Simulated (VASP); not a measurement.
# Zn (a cell with a defect) in VASP: molecular dynamics with PBE+D3(BJ)

Aim: the molecular dynamics of Zn (a cell with a defect) with PBE+D3(BJ).

All numbers are computed with VASP 6.6.1; they aren't measurements. Logs are shortened: lines on timing, memory, paths and dates and some standing lists are left out, and cuts for length are marked.

### 1 The cell of the first run

The cell holds a defect, 13 atoms: a = 5.320 Å, b = 7.980 Å, c = 4.937 Å, α = 90.00°, β = 90.00°, γ = 120.00°.

### 2 Molecular dynamics, PBE+D3(BJ)

File INCAR:

```
PREC = Accurate ; ENCUT = 520
EDIFF = 1E-5 ; ISMEAR = -1
SIGMA = 0.1 ; LREAL = F
LASPH = T ; NELM = 60
ALGO = Normal ; ISIF = 2
LWAVE = F ; LCHARG = F
GGA = PE ; IVDW = 12
NBANDS = 90 ; IBRION = 0
NSW = 40 ; POTIM = 3.0
TEBEG = 3000.0 ; TEEND = 3000.0
ISYM = 0 ; NELMIN = 4
RANDOM_SEED = 265517 0 0 ; MDALGO = 1
ANDERSEN_PROB = 0.0 ; KPAR = 2
NCORE = 2
```

File KPOINTS:

```
Automatic mesh
0
Gamma
  2 2 2
```

File POSCAR:

```
Zn
1.0
    5.3200000000      0.0000000000      0.0000000000
   -3.9900000000      6.9108830000      0.0000000000
    0.0000000000      0.0000000000      4.9369600000
Zn
13
Direct
    0.0189608000     -0.0232105400     -0.0146933800
    0.1580432600      0.2229056800      0.4213680100
   -0.0503603400      0.2834016700     -0.1253553700
    0.2079319800      0.5749072300      0.5589776500
    0.0259529500      0.6349683400      0.0068110300
    0.0746569600      0.8301379000      0.4221505600
    0.5239910700     -0.0239254300      0.1196688900
    0.7817084400      0.3191203200      0.3332763300
    0.4510404800      0.3322673900     -0.0081020600
    0.6536031200      0.5414198300      0.5902187500
    0.5361389300      0.6616997800      0.0954224900
    0.6666618500      0.8872130400      0.5929961100
    0.4479782000      0.0949485800      0.6653248900
```

Potentials or basis: VASP PAW PBE potentials, release 64 (Zn).

Command:

```sh
$ cat potpaw_PBE.64/Zn/POTCAR > POTCAR
$ mpirun -np 4 vasp_std > vasp.out
```

OUTCAR:

```text
PREC = Accurate
   ENCUT = 520
   EDIFF = 1E-5
   ISMEAR = -1
   LREAL = F
   LASPH = T
   NELM = 60
   ISIF = 2
   GGA = PE
   IVDW = 12
   IBRION = 0
   NSW = 40
   POTIM = 3.0
   TEBEG = 3000.0
   ISYM = 0
   NELMIN = 4
 IVDW          = 12

 ion  position               nearest neighbor table
   1  0.019  0.977  0.985-  12 2.54  13 2.54   6 2.54  11 2.60   9 2.61   3 2.71   7 2.71   5 2.75
                             2 2.75   7 2.77
   2  0.158  0.223  0.421-   8 2.51   9 2.52  13 2.54   3 2.65  10 2.72   1 2.75   4 2.77  12 2.78
                             6 2.94   8 3.04   3 3.05
   3  0.950  0.283  0.875-   8 2.50  13 2.54   4 2.56   9 2.56   2 2.65   7 2.66   5 2.71   1 2.71
                             8 2.88   9 2.93   2 3.05
   4  0.208  0.575  0.559-   8 2.43  12 2.47  10 2.52   5 2.55   3 2.56   6 2.56  11 2.75   2 2.77
                            10 2.83   5 3.01
   5  0.026  0.635  0.007-   6 2.51   4 2.55  11 2.65  10 2.69   3 2.71   8 2.71   7 2.74   1 2.75
                            11 2.75   9 2.79   4 3.01
   6  0.075  0.830  0.422-  13 2.38  10 2.42   5 2.51   1 2.54   7 2.55   4 2.56  12 2.57   2 2.94
                            11 2.96
   7  0.524  0.976  0.120-  11 2.54  13 2.55   6 2.55   8 2.59   3 2.66  12 2.66   1 2.71   5 2.74
                             1 2.77  12 2.89  13 2.95
   8  0.782  0.319  0.333-  13 2.42   4 2.43   9 2.48   3 2.50   2 2.51  10 2.54   7 2.59   5 2.71
                             3 2.88   2 3.04
   9  0.451  0.332  0.992-  10 2.47   8 2.48  13 2.48  11 2.49   2 2.52   3 2.56   1 2.61   5 2.79
                             3 2.93
  10  0.654  0.541  0.590-   6 2.42   9 2.47   4 2.52   8 2.54   5 2.69   2 2.72  12 2.73  11 2.81
                             4 2.83  11 2.85
  11  0.536  0.662  0.095-   9 2.49   7 2.54   1 2.60   5 2.65   4 2.75   5 2.75  10 2.81  10 2.85
                            12 2.92  12 2.94   6 2.96
  12  0.667  0.887  0.593-   4 2.47  13 2.48   1 2.54   6 2.57   7 2.66  10 2.73   2 2.78   7 2.89
                            11 2.92  11 2.94
  13  0.448  0.095  0.665-   6 2.38   8 2.42   9 2.48  12 2.48   3 2.54   1 2.54   2 2.54   7 2.55
                             7 2.95

IMPORTANT INFORMATION: All symmetrisations will be switched off!
NOSYMM: (Re-)initialisation of all symmetry stuff for point group C_1.

----------------------------------------------------------------------------------------

                                     Primitive cell

  volume of cell :     181.5118

  direct lattice vectors                    reciprocal lattice vectors
     5.320000000  0.000000000  0.000000000     0.187969925  0.108524482  0.000000000
    -3.990000000  6.910883000  0.000000000     0.000000000  0.144699310  0.000000000
     0.000000000  0.000000000  4.936960000     0.000000000  0.000000000  0.202553798

  length of vectors
     5.320000000  7.980000241  4.936960000     0.217048971  0.144699310  0.202553798

  position of ions in fractional coordinates (direct lattice)
     0.018960800  0.976789460  0.985306620
     0.158043260  0.222905680  0.421368010
     0.949639660  0.283401670  0.874644630
     0.207931980  0.574907230  0.558977650
     0.025952950  0.634968340  0.006811030
     0.074656960  0.830137900  0.422150560
     0.523991070  0.976074570  0.119668890
     0.781708440  0.319120320  0.333276330
     0.451040480  0.332267390  0.991897940
     0.653603120  0.541419830  0.590218750
     0.536138930  0.661699780  0.095422490
     0.666661850  0.887213040  0.592996110
     0.447978200  0.094948580  0.665324890

  ion indices of the primitive-cell ions
   primitive index   ion index
                 1           1
                 2           2
                 3           3
                 4           4
                 5           5
                 6           6
                 7           7
                 8           8
                 9           9
                10          10
                11          11
                12          12
                13          13

----------------------------------------------------------------------------------------

 KPOINTS: Automatic mesh

Automatic generation of k-mesh.
 Grid dimensions read from file:
 generate k-points for:    2    2    2

 Generating k-lattice:

  Cartesian coordinates                     Fractional coordinates (reciprocal lattice)
     0.093984962  0.054262241  0.000000000     0.500000000  0.000000000  0.000000000
     0.000000000  0.072349655  0.000000000     0.000000000  0.500000000  0.000000000
     0.000000000  0.000000000  0.101276899     0.000000000  0.000000000  0.500000000

  Length of vectors
     0.108524486  0.072349655  0.101276899

  Shift w.r.t. Gamma in fractional coordinates (k-lattice)
     0.000000000  0.000000000  0.000000000

 Subroutine IBZKPT returns following result:
 ===========================================

 Found      8 irreducible k-points:

 Following reciprocal coordinates:
            Coordinates               Weight
  0.000000  0.000000  0.000000      1.000000
  0.500000  0.000000  0.000000      1.000000
  0.000000  0.500000  0.000000      1.000000
  0.500000  0.500000  0.000000      1.000000
  0.000000  0.000000  0.500000      1.000000
  0.500000  0.000000  0.500000      1.000000
  0.000000  0.500000  0.500000      1.000000
  0.500000  0.500000  0.500000      1.000000
   k-points           NKPTS =      8   k-points in BZ     NKDIM =      8   number of bands    NBANDS=     90
   number of dos      NEDOS =    301   number of ions     NIONS =     13
   total plane-waves  NPLWV =  96000
   dimension x,y,z NGX =    40 NGY =   60 NGZ =   40
   dimension x,y,z NGXF=    80 NGYF=  120 NGZF=   80
   ions per type =              13
   NGX,Y,Z   is equivalent  to a cutoff of  12.50, 12.50, 13.47 a.u.
   NGXF,Y,Z  is equivalent  to a cutoff of  25.00, 25.00, 26.94 a.u.
 SYSTEM =  unknown system
   PREC   = accura    normal or accurate (medium, high low for compatibility)
   ISTART =      0    job   : 0-new  1-cont  2-samecut
   ICHARG =      2    charge: 1-file 2-atom 10-const
   ISPIN  =      1    spin polarized calculation?
   LNONCOLLINEAR =      F non collinear calculations
   LSORBIT =      F    spin-orbit coupling
   LASPH  =      T    aspherical Exc in radial PAW
   ENCUT  =  520.0 eV  38.22 Ry    6.18 a.u.   9.89 14.84  9.18*2*pi/ulx,y,z
   NELM   =     60;   NELMIN=  4; NELMDL= -5     # of ELM steps
   EDIFF  = 0.1E-04   stopping-criterion for ELM
   LREAL  =      F    real-space projection
   EDIFFG = 0.1E-03   stopping-criterion for IOM
   NSW    =     40    number of steps for IOM
   IBRION =      0    ionic relax: 0-MD 1-quasi-New 2-CG
   NFREE  =      0    steps in history (QN), initial steepest desc. (CG)
   ISIF   =      2    stress and relaxation
   ISYM   =      0    0-nonsym 1-usesym 2-fastsym
   POTIM  = 3.0000    time-step for ionic-motion
   TEBEG  = 3000.0;   TEEND  =3000.0 temperature during run
   PSTRESS=    0.0 pullay stress
   NELECT =     156.0000    total number of electrons
   NUPDOWN=      -1.0000    fix difference up-down
   EMIN   =  10.00;   EMAX   =-10.00  energy-range for DOS
   EFERMI =   0.00;   METHOD = LEGACY
   ISMEAR =    -1;   SIGMA  =   0.10  broadening in eV -4-tet -1-fermi 0-gaus
   EFERMI_NEDOS =   21; number of points for ismear=-14 and -15
   IALGO  =     38    algorithm
   IMIX   =      4    mixing-type and parameters
     AMIX     =   0.40;   BMIX     =  1.00
     AMIX_MAG =   1.60;   BMIX_MAG =  1.00
  volume/ion in A,a.u.               =      13.96        94.22
  Fermi-wavevector in a.u.,A,eV,Ry     =   1.556496  2.941352 32.962574  2.422681
  Thomas-Fermi vector in A             =   2.660284
   LORBIT       =      0    0 simple, 1 ext, 2 COOP (PROOUT), +10 PAW based schemes
   GGA     = PE    functional components
   LHFCALC =     F    Hartree Fock is set to
   AEXX    =    0.0000 exact exchange contribution
   IVDW    =    12    specifies the selected vdW correction
   LEPSILON=     F    determine dielectric tensor
   LRPA    =     F    only Hartree local field effects (RPA)
 molecular dynamics for ions
 non-spin polarized calculation
  energy-cutoff  :      520.00
  volume of cell :      181.51
 maximum number of plane-waves:      4912
 NGX is ok and might be reduce to    40
   NGX = 19   NGY = 29   NGZ = 19

--------------------------------------- Ionic step        1  -------------------------------------------

 number of electron     155.9999994 magnetization

 Free energy of the ion-electron system (eV)
  ---------------------------------------------------
  ext. energy  EPLUGINS =         0.00000000
  ---------------------------------------------------
  free energy    TOTEN  =       -13.42433499 eV

  energy without entropy =      -13.31558278  energy(sigma->0) =      -13.36995889

------------------------ aborting loop because EDIFF is reached ----------------------------------------

 Edisp (eV)   -5.71396

 E8    (eV) :    -2.4055

  FORCE on cell =-STRESS in cart. coord.  units (eV):
  Direction    XX          YY          ZZ          XY          YZ          ZX
  --------------------------------------------------------------------------------------
  -------------------------------------------------------------------------------------
  Total       4.53567     9.30396    11.95106     5.42731     0.82274     0.65442
  in kB      40.03572    82.12463   105.49021    47.90606     7.26222     5.77651
  external pressure =       75.88 kB  Pullay stress =        0.00 kB
[... 156 lines left out ...]
  ENERGY OF THE ELECTRON-ION-THERMOSTAT SYSTEM (eV)
  ---------------------------------------------------
% ion-electron   TOTEN  =       -19.012976  see above
  kinetic energy EKIN   =         4.528561
  kin. lattice  EKIN_LAT=         0.000000  (temperature 2919.53 K)
  nose potential ES     =         0.000000
  nose kinetic   EPS    =         0.000000
  ---------------------------------------------------
  total energy   ETOTAL =       -14.484414 eV

[... ionic steps 4 to 37 ...]

--------------------------------------- Ionic step       38  -------------------------------------------

 number of electron     156.0000004 magnetization

------------------------ aborting loop because EDIFF is reached ----------------------------------------

 Edisp (eV)   -5.71808

 E8    (eV) :    -2.4088
[... 103 lines left out ...]
  ENERGY OF THE ELECTRON-ION-THERMOSTAT SYSTEM (eV)
  ---------------------------------------------------
% ion-electron   TOTEN  =       -17.317231  see above
  kinetic energy EKIN   =         2.837872
  kin. lattice  EKIN_LAT=         0.000000  (temperature 1829.55 K)
  nose potential ES     =         0.000000
  nose kinetic   EPS    =         0.000000
  ---------------------------------------------------
  total energy   ETOTAL =       -14.479359 eV

--------------------------------------- Ionic step       40  -------------------------------------------

 number of electron     156.0000011 magnetization

 Free energy of the ion-electron system (eV)
  ---------------------------------------------------
  ext. energy  EPLUGINS =         0.00000000
  ---------------------------------------------------
  free energy    TOTEN  =       -11.53386905 eV

  energy without entropy =      -11.40037053  energy(sigma->0) =      -11.46711979

 E-fermi :   3.4125     XC(G=0): -11.9539

 val. band max:        3.4014266582   @ k =   0.0000   0.5000   0.0000
 cond. band min:       3.4913674193   @ k =   0.0000   0.0000   0.0000
 fundamental gap:      0.0899407611
 Fermi energy:         3.4125442012

 k-point     1 :       0.0000    0.0000    0.0000
  band No.  band energies     occupation
      1      -7.5764      2.00000
      2      -5.6614      2.00000
      3      -5.5742      2.00000
      4      -5.3996      2.00000
      5      -5.3519      2.00000
      6      -5.2965      2.00000
[... 783 lines left out ...]
  ENERGY OF THE ELECTRON-ION-THERMOSTAT SYSTEM (eV)
  ---------------------------------------------------
% ion-electron   TOTEN  =       -17.252018  see above
  kinetic energy EKIN   =         2.772947
  kin. lattice  EKIN_LAT=         0.000000  (temperature 1787.70 K)
  nose potential ES     =         0.000000
  nose kinetic   EPS    =         0.000000
  ---------------------------------------------------
  total energy   ETOTAL =       -14.479071 eV
```

It took 21 min on 4 MPI ranks of AMD EPYC, shared host; peak memory 0.29 GiB.

What came out:

```yaml
Dispersion_energy_per_atom: -0.440 eV
```

Step by step:
| step | potential energy change (eV) | largest force (eV/Å) | pressure (GPa) | volume (Å³) | temperature (K) |
| --- | --- | --- | --- | --- | --- |
| 1 | 0.0000 | 0.0409 | 7.59 | 181.51 | 3000 |
| 2 | 0.0318 | 0.3033 | 7.75 | 181.51 | 2980 |
| 3 | 0.1253 | 0.6308 | 7.98 | 181.51 | 2920 |
| 4 | 0.2756 | 0.9674 | 8.19 | 181.51 | 2823 |
| 5 | 0.4756 | 1.3087 | 8.95 | 181.51 | 2694 |
| 6 | 0.7161 | 1.6493 | 9.57 | 181.51 | 2540 |
| 7 | 0.9853 | 1.9761 | 10.36 | 181.51 | 2367 |
| 8 | 1.2699 | 2.2758 | 11.05 | 181.51 | 2184 |
| 9 | 1.5553 | 2.5301 | 12.06 | 181.51 | 2000 |
| 10 | 1.8276 | 2.7251 | 13.16 | 181.51 | 1825 |
| 11 | 2.0748 | 2.8483 | 13.80 | 181.51 | 1666 |
| 12 | 2.2883 | 2.8934 | 14.27 | 181.51 | 1529 |
| 13 | 2.4638 | 2.8936 | 14.55 | 181.51 | 1416 |
| 14 | 2.6012 | 2.9144 | 14.93 | 181.51 | 1327 |
| 15 | 2.7039 | 2.8760 | 15.08 | 181.51 | 1261 |
| 16 | 2.7767 | 2.7856 | 15.28 | 181.51 | 1214 |
| 17 | 2.8241 | 2.6548 | 15.34 | 181.51 | 1183 |
| 18 | 2.8492 | 2.4944 | 15.43 | 181.51 | 1167 |
| 19 | 2.8532 | 2.3158 | 15.42 | 181.51 | 1164 |
| 20 | 2.8356 | 2.4414 | 15.37 | 181.51 | 1176 |
| 21 | 2.7963 | 2.5213 | 15.24 | 181.51 | 1201 |
| 22 | 2.7364 | 2.4826 | 15.03 | 181.51 | 1239 |
| 23 | 2.6592 | 2.3285 | 14.78 | 181.51 | 1289 |
| 24 | 2.5699 | 2.0817 | 14.55 | 181.51 | 1346 |
| 25 | 2.4742 | 2.0527 | 14.30 | 181.51 | 1408 |
| 26 | 2.3778 | 2.1159 | 13.96 | 181.51 | 1470 |
| 27 | 2.2847 | 2.1411 | 13.70 | 181.51 | 1530 |
| 28 | 2.1973 | 2.2174 | 13.43 | 181.51 | 1586 |
| 29 | 2.1165 | 2.3103 | 13.18 | 181.51 | 1638 |
| 30 | 2.0421 | 2.3518 | 12.95 | 181.51 | 1687 |
| 31 | 1.9739 | 2.3287 | 12.73 | 181.51 | 1731 |
| 32 | 1.9120 | 2.2333 | 12.51 | 181.51 | 1771 |
| 33 | 1.8572 | 2.0620 | 12.33 | 181.51 | 1806 |
| 34 | 1.8114 | 1.8175 | 12.16 | 181.51 | 1836 |
| 35 | 1.7774 | 1.5106 | 12.07 | 181.51 | 1857 |
| 36 | 1.7584 | 1.4889 | 12.01 | 181.51 | 1870 |
| 37 | 1.7577 | 1.5605 | 12.00 | 181.51 | 1870 |
| 38 | 1.7781 | 1.6177 | 12.07 | 181.51 | 1857 |
| 39 | 1.8211 | 1.6572 | 12.25 | 181.51 | 1830 |
| 40 | 1.8863 | 1.6764 | 12.49 | 181.51 | 1788 |

Caveat: the k points lie up to 0.64 Å⁻¹ apart.
